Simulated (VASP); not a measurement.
The system is HfO2.

```xyz
6
Lattice="3.5580 0.0000 0.0000 0.0000 3.5580 0.0000 0.0000 0.0000 5.1719" Properties=species:S:1:pos:R:3 pbc="T T T"
Hf    1.7790    1.7790    2.5859
Hf    0.0000    0.0000    0.0000
O     0.0000    1.7790    3.6059
O     1.7790    0.0000    4.1519
O     1.7790    0.0000    1.5660
O     0.0000    1.7790    1.0199
```

```yaml
Program: VASP 6.6.1
Task: relaxation of cell and atoms
Functional: LDA
Potentials_or_basis: VASP PAW LDA potentials, release 64 (Hf_pv, O)
Cutoff: 600 eV
k_mesh: 6 × 6 × 6
Occupations: gaussian, width 0.02 eV
Spin: no spin polarisation
```

At the start: pressure -7.7 GPa; volume 10.91 Å³/atom.

Q: Where does the relaxation end?

A: Over 16 steps the energy falls by 10.7 meV/atom and the volume is 10.49 Å³/atom (-3.8 %); space group P4_2/nmc (No. 137, to 0.1 Å) before and after.

The path:
| step | energy change (eV) | largest force (eV/Å) | pressure (GPa) | volume (Å³) |
| --- | --- | --- | --- | --- |
| 1 | 0.0000 | 0.0002 | -7.71 | 65.47 |
| 2 | 0.0821 | 0.4874 | 14.67 | 60.62 |
| 3 | -0.0470 | 0.1733 | -0.09 | 63.59 |
| 4 | -0.0471 | 0.1768 | 0.06 | 63.56 |
| 5 | -0.0527 | 0.1528 | 0.08 | 63.43 |
| 6 | -0.0593 | 0.0936 | 0.24 | 63.08 |
| 7 | -0.0630 | 0.0384 | -0.17 | 63.08 |
| 8 | -0.0639 | 0.0016 | -0.47 | 63.08 |
| 9 | -0.0639 | 0.0060 | 0.41 | 62.87 |
| 10 | -0.0641 | 0.0022 | 0.02 | 62.97 |
| 11 | -0.0641 | 0.0020 | -0.04 | 62.98 |
| 12 | -0.0641 | 0.0020 | -0.03 | 62.97 |
| 13 | -0.0641 | 0.0039 | 0.00 | 62.97 |
| 14 | -0.0641 | 0.0039 | 0.00 | 62.97 |
| 15 | -0.0641 | 0.0032 | -0.01 | 62.97 |
| 16 | -0.0641 | 0.0016 | -0.02 | 62.96 |

Final structure:
```xyz
6
Lattice="3.5239 0.0000 0.0000 0.0000 3.5239 0.0000 0.0000 0.0000 5.0706" Properties=species:S:1:pos:R:3 pbc="T T T"
Hf    1.7619    1.7619    2.5353
Hf    3.5239    0.0000    0.0000
O     0.0000    1.7619    3.5803
O     1.7619    0.0000    4.0256
O     1.7619    0.0000    1.4903
O     0.0000    1.7619    1.0450
```

Time and hardware: the LDA cell relaxation behind this (6 atoms in its input) took 6.9 min of wall time on one MPI rank of Intel Xeon 8259CL. Command: `mpirun -np 1 vasp_std > vasp.out`. The host was shared, so the time is rough.
